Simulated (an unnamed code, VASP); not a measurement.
# MoSe: VASP beside the unnamed code

The input INCAR:

```
SYSTEM = MoSe
  PREC = Accurate
  ENCUT = 500
  EDIFF = 1E-6
  ISMEAR = 0
  SIGMA = 0.05
  LREAL = .False.
  LASPH = .True.
  NELM = 200
  ALGO = Normal
  ISIF = 2
  LWAVE = .False.
  LCHARG = .True.
  ISPIN = 2
  MAGMOM = 0.05 0.05 0 0
  LORBIT = 11
  LMAXMIX = 4
  GGA = PE
  LELF = .True.
  LVHAR = .True.
  NBANDS = 32
  GGA_COMPAT = .False.
```

Contents of KPOINTS:

```
regular mesh
0
Gamma
  10 10 6
  0 0 0
```

POSCAR

```
MoSe
1.0
    4.0730809121      0.0000000000      0.0000000000
   -2.0365404561      3.5273915416      0.0000000000
    0.0000000000      0.0000000000      5.0985318699
Mo Se
2 2
Direct
    0.0000000000      0.0000000000      0.0392269785
    0.0000000000      0.0000000000      0.5000000000
    0.3333333333      0.6666666667      0.2500000000
    0.6666666667      0.3333333333      0.7500000000
```

Input for the unnamed code:

```yaml
crystal:
  lattice:
    - [4.0730809121, 0.0, 0.0]
    - [-2.0365404561, 3.5273915416, 0.0]
    - [0.0, 0.0, 5.0985318699]
  atoms:
    - { symbol: Mo, position: [0.0, 0.0, 0.0392269785], spin: 0.05 }
    - { symbol: Mo, position: [0.0, 0.0, 0.5], spin: 0.05 }
    - { symbol: Se, position: [0.3333333333, 0.6666666667, 0.25] }
    - { symbol: Se, position: [0.6666666667, 0.3333333333, 0.75] }
basis:
  ecutwfc: 420
  ecutrho_ratio: 4
kpoints:
  mp_grid: { grid: [10, 10, 6] }
hamiltonian:
  xc: pbe
scf:
  occupations: { method: gaussian, width: 0.05 }
  lower_state_search: "off"
output:
  forces: true
  stress: true
  eigenvalues: true
  populations: true
  write_density: true
  write_potential: true
  elf: true
  volumetric_format: npy
magnetization:
  spin_polarized: true
checkpoint:
  read: start.run
  write: ck
  compress: false
  write_wavefunctions: false
  write_every: 100000
```

Alike in both runs: task single point; functional PBE; k mesh 10 × 10 × 6; occupations gaussian, width 0.05 eV; collinear spin.

|  | VASP | unnamed code |
| --- | --- | --- |
| version | VASP 6.6.1 | unnamed code |
| potentials or method | VASP PAW PBE potentials, release 64 (Mo_sv, Se) | scalar-relativistic, plane waves, PAW |
| plane-wave cutoff (eV) | 500 | 420 |
| valence electrons in the cell | 40 | 60 |

```csv
,VASP,unnamed code,unnamed code less VASP
gap on the k mesh at the Fermi level (eV),none,none,-
pressure (GPa),2.9,2.6,-0.37
"traceless stress, the component that is largest in VASP (GPa)",3.74,3.48,-0.258
rms of the force components (eV/Å),0.462,0.431,-0.0317
net moment per atom (μB),0.00,0.00,-0.001
```

Atom by atom the forces differ by 0.033 eV/Å (rms over components). A gap of «none» marks a metal or a gap that the smearing closes. VASP's potentials hold 40 valence electrons a cell and the unnamed code's 60, so a difference there can come from the potentials and not from the codes. The unnamed code's warnings: seeded moment not kept.

Run times:

- unnamed code: 21 s of wall time on 2 threads of an Arm Neoverse V2, started by `dft run input.yaml --threads 2 --pin off --max-ram 2662MiB --backend cpu --events-out ev --progress --plain --runs-dir out`.

Each time is that of a single run on a host shared with other jobs, which can slow it. A run may also have computed things that aren't shown. The unnamed code was a development build.
